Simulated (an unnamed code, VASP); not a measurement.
**MoSe in VASP and in the unnamed code**

POSCAR

```
MoSe
1.0
    3.4706685900      0.0000000000      0.0000000000
   -1.7353343000      3.0056871700      0.0000000000
    0.0000000000      0.0000000000      4.3727953400
Mo Se
1 1
Direct
    0.6666666700      0.3333333300      0.0254445500
    0.3333333300      0.6666666700      0.1184304700
```

Contents of INCAR.step1:

```
ALGO = Normal
EDIFF = 1E-5
ENCUT = 520
GGA = PE
ISIF = 2
ISMEAR = -1
LASPH = True
LCHARG = False
LREAL = False
LWAVE = True
NBANDS = 17
NELM = 80
PREC = Accurate
SIGMA = 0.05
```

File INCAR.step2:

```
AEXX = 0.25
ALGO = Normal
EDIFF = 1E-6
ENCUT = 520
GGA = PE
HFSCREEN = 0.6
ISIF = 2
ISMEAR = -1
ISTART = 1
LASPH = True
LCHARG = False
LHFCALC = True
LREAL = False
LWAVE = False
NBANDS = 17
NELM = 80
PREC = Accurate
PRECFOCK = Normal
SIGMA = 0.05
```

The input KPOINTS:

```
k-points
0
Gamma
  5 5 3
```

input

```
crystal:
  lattice:
    - [3.47066859, 0.0, 0.0]
    - [-1.7353343, 3.00568717, 0.0]
    - [0.0, 0.0, 4.37279534]
  atoms:
    - { symbol: Mo, position: [0.66666667, 0.33333333, 0.02544455] }
    - { symbol: Se, position: [0.33333333, 0.66666667, 0.11843047] }
hamiltonian:
  xc: { exchange: pbe, correlation: pbe, exx: { coeff: 0.25, omega: 0.6 } }
  pseudopotentials: { kind: paw }
kpoints:
  mp_grid: { grid: [5, 5, 3] }
scf:
  occupations: { method: fermi_dirac, width: 0.05 }
output:
  forces: true
  stress: true
  eigenvalues: true
```

Alike in both runs: task single point; functional PBE-based screened hybrid with 25 % exact exchange with a share of 0.25 of exact exchange and HFSCREEN = 0.6; k mesh 5 × 5 × 3; occupations fermi-dirac, width 0.05 eV; no spin polarisation.

|  | VASP | unnamed code |
| --- | --- | --- |
| version | VASP 6.6.1 | unnamed code |
| potentials or method | VASP PAW PBE potentials, release 64 (Mo_sv, Se) | unnamed-code PAW |
| plane-wave cutoff (eV) | 520 | 420 |
| valence electrons in the cell | 20 | 30 |

|  | VASP | unnamed code | unnamed code less VASP |
| --- | --- | --- | --- |
| gap on the k mesh at the Fermi level (eV) | none | none | - |
| rms of the force components (eV/Å) | 3.767 | 3.764 | -0.0036 |

VASP's potentials were made for PBE, not for PBE-based screened hybrid with 25 % exact exchange. Atom by atom the forces differ by 0.004 eV/Å (rms over components). A gap of «none» marks a metal or a gap that the smearing closes. With one functional, cell and mesh, what is left measures potentials, basis and numerics. VASP's potentials hold 20 valence electrons a cell and the unnamed code's 30, so a difference there can come from the potentials and not from the codes.

The k mesh is coarse, so the values compare programs but aren't converged.

Run times:

|  | VASP | unnamed code |
| --- | --- | --- |
| wall time | not given | 34 s |
| run on | 1 core | 2 threads |
| processor | Intel Xeon (Emerald Rapids) | AMD EPYC 7R13 (Zen 3) |
| GPUs | none | 1 NVIDIA H100 GPU |
| launch command | `mpirun -np 1 vasp_std > vasp.out` | not recorded |

Each run was timed once on a host shared with other jobs, which can slow it. A run may also have computed things that aren't shown. The unnamed code was a development build. These times show the scale of the cost.
